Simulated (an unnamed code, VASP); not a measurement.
**Two plane-wave programs on Zr3O5**

The input INCAR:

```
PREC     = Accurate       # precision mode
ENCUT    = 520            # plane-wave cutoff, eV
EDIFF    = 1E-6           # SCF threshold, eV
ISMEAR   = 0              # smearing method
SIGMA    = 0.05           # smearing width, eV
LREAL    = False          # projectors in reciprocal space
LASPH    = True           # aspherical terms in the spheres
NELM     = 120            # most SCF steps
ALGO     = Normal         # electronic algorithm
ISIF     = 2              # what is computed and relaxed
LWAVE    = False          # write WAVECAR
LCHARG   = False          # write CHGCAR
LDIPOL   = True         
IDIPOL   = 3            
DIPOL    = 0.5 0.5 0.359
GGA      = PE             # functional
NBANDS   = 43             # bands
GGA_COMPAT= False        
NELMDL   = -8
```

KPOINTS

```
Automatic mesh
0
Gamma
  12 12 1
```

Contents of POSCAR:

```
Zr3O5
1.0
    3.6174700872      0.0000000000      0.0000000000
   -1.8087350436      3.1328209929      0.0000000000
    0.0000000000      0.0000000000     25.7640118183
O Zr
5 3
Direct
    1.0000000000      0.0000000000      0.2326716653
    0.3333333333      0.6666666667      0.2920683512
    0.6666666667      0.3333333333      0.3467068374
    1.0000000000      1.0000000000      0.4045718258
    0.3333333333      0.6666666667      0.4640948893
    0.6666666667      0.3333333333      0.2633451416
    0.3333333333      0.6666666667      0.3756506834
    0.0000000000      0.0000000000      0.4922130905
```

Input for the unnamed code:

```yaml
crystal:
  lattice:
    - [3.6174700872, 0.0, 0.0]
    - [-1.8087350436, 3.1328209929, 0.0]
    - [0.0, 0.0, 25.7640118183]
  atoms:
    - { symbol: O, position: [1.0, 0.0, 0.2326716653] }
    - { symbol: Zr, position: [0.6666666667, 0.3333333333, 0.2633451416] }
    - { symbol: O, position: [0.3333333333, 0.6666666667, 0.2920683512] }
    - { symbol: O, position: [0.6666666667, 0.3333333333, 0.3467068374] }
    - { symbol: Zr, position: [0.3333333333, 0.6666666667, 0.3756506834] }
    - { symbol: O, position: [1.0, 1.0, 0.4045718258] }
    - { symbol: O, position: [0.3333333333, 0.6666666667, 0.4640948893] }
    - { symbol: Zr, position: [0.0, 0.0, 0.4922130905] }
basis:
  ecutwfc: 420
kpoints:
  mp_grid: { grid: [12, 12, 1] }
hamiltonian:
  xc: pbe
  pseudopotentials: { kind: paw, paw: { folder: soft_1 } }
scf:
  occupations: { method: gaussian, width: 0.05 }
  n_extra_bands: 8
  max_iter: 160
output:
  forces: true
  eigenvalues: true
  write_density: true
  write_potential: true
  elf: true
  volumetric_format: npy
efield:
  axis: 3
  dipole_correction: true
```

Alike in both runs: task single point; functional PBE; k mesh 12 × 12 × 1; occupations gaussian, width 0.05 eV; no spin polarisation.

|  | VASP | unnamed code |
| --- | --- | --- |
| version | VASP 6.6.1 | unnamed code |
| potentials or method | VASP PAW PBE potentials, release 64 (O, Zr_sv), cutoff 520 eV | scalar-relativistic, plane waves, PAW |
| valence electrons in the cell | 66 | 66 |

The unnamed code gave:

```
gap on the k mesh at the Fermi level (eV) : 0.31
least direct gap on the mesh (eV)         : 0.37
rms of the force components (eV/Å)        : 0.419
```

**Question.** What did VASP give for the same quantities?

**Answer.** gap on the k mesh at the Fermi level (eV): 0.31; least direct gap on the mesh (eV): 0.37; rms of the force components (eV/Å): 0.414.

The unnamed code's warnings: xc potential rough in thin density.

Run times:

- unnamed code: 23 s of wall time on 4 threads of an AMD EPYC (Zen 3), started by `dft run input.yaml --threads 4 --pin off --max-ram 10240MiB --backend cpu --events-out ev --progress --plain --runs-dir out`.

Each time is that of a single run on a shared host, so it is rough. A run may also have computed things that aren't shown. The unnamed code was a development build. These times show the scale of the cost.
